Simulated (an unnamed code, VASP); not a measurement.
One calculation of MoW5, two programs

```
Mo W
1.0
     3.17984    0.00000    0.00000
     0.00000    3.17984    0.00000
     0.00000    0.00000    9.54179
Mo W
1 5
Direct
  0.50000 0.50000 0.50000
  0.00000 0.00000 0.66593
  0.50000 0.50000 0.83286
  0.00000 0.00000 0.00000
  0.50000 0.50000 0.16714
  0.00000 0.00000 0.33407
```

Alike in both runs: task single point; functional r2SCAN; k mesh 12 × 12 × 4; occupations gaussian, width 0.1 eV; no spin polarisation.

|  | VASP | unnamed code |
| --- | --- | --- |
| version | VASP 6.6.1 | unnamed code |
| potentials or method | VASP PAW PBE potentials, release 64 (Mo_sv, W_sv) | scalar-relativistic, plane waves, PAW |
| plane-wave cutoff (eV) | 520 | 500 |
| valence electrons in the cell | 84 | 84 |

```csv
,VASP,unnamed code,unnamed code less VASP
gap on the k mesh at the Fermi level (eV),none,none,-
pressure (GPa),-3.0,-4.1,-1.16
rms of the force components (eV/Å),0.014,0.016,+0.0013
```

VASP's potentials were made for PBE, not for r2SCAN. Atom by atom the forces differ by 0.001 eV/Å (rms over components). A gap of «none» marks a metal or a gap that the smearing closes.

Neither program's run includes spin-orbit coupling.

Run times:

- unnamed code: 25 s of wall time on 4 threads of an Intel Xeon 6975P-C (Granite Rapids), started by `dft run input.yaml --threads 4 --pin off --max-ram 8192MiB --backend cpu --events-out ev --progress --plain --runs-dir out`.

Each run was timed once on a host shared with other jobs, which can slow it. A run may also have computed things that aren't shown. The unnamed code was a development build.
